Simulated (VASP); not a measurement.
Runs of VASP 6.6.1 on S. The structure is that of space group R-3m (No. 166), or close to it. The cells are those of the table. 

| task | cell | gap on the mesh (eV) | pressure (GPa) |
| --- | --- | --- | --- |
| relaxation of cell and atoms | relaxed to 30 GPa from a = 2.079 Å, angles 104.0°, 1 atom | none | 30.0 |
| relaxation of cell and atoms | relaxed to 15 GPa from a = 2.079 Å, angles 104.0°, 1 atom | none | 15.0 |
| single point | a = 2.332 Å, angles 101.8°, 1 atom | none | (a) |
| single point | a = 2.441 Å, angles 100.1°, 1 atom | none | 15.1 |

Alike in all rows: level PBEsol; potentials or basis VASP PAW PBE potentials, release 64 (S); no spin polarisation; k mesh 13 × 13 × 13; cutoff (eV) 500; smearing fermi-dirac 0.02 eV.

Problem. Fill in the values left out.

Solution. (a) 45.1.

Caveats: the PAW data sets were made with another functional, which shifts forces and pressure a little; the cell is relaxed towards a set pressure, so the run minimises the enthalpy, not the energy (at least some runs); the cell stands under pressure (at least some runs).

A gap of «none» marks levels without a gap at the run's occupations.

Wall-clock times: PBEsol single point (2 runs), 12 to 19 s each; PBEsol cell relaxation (2 runs), 44 to 64 s each. They ran on one MPI rank of Intel Xeon (Emerald Rapids) or Intel Xeon 8481C. Launch command: `mpirun -np 1 vasp_std > vasp.out`. The times give a sense of scale, and aren't a controlled comparison. The hosts were shared with other jobs.
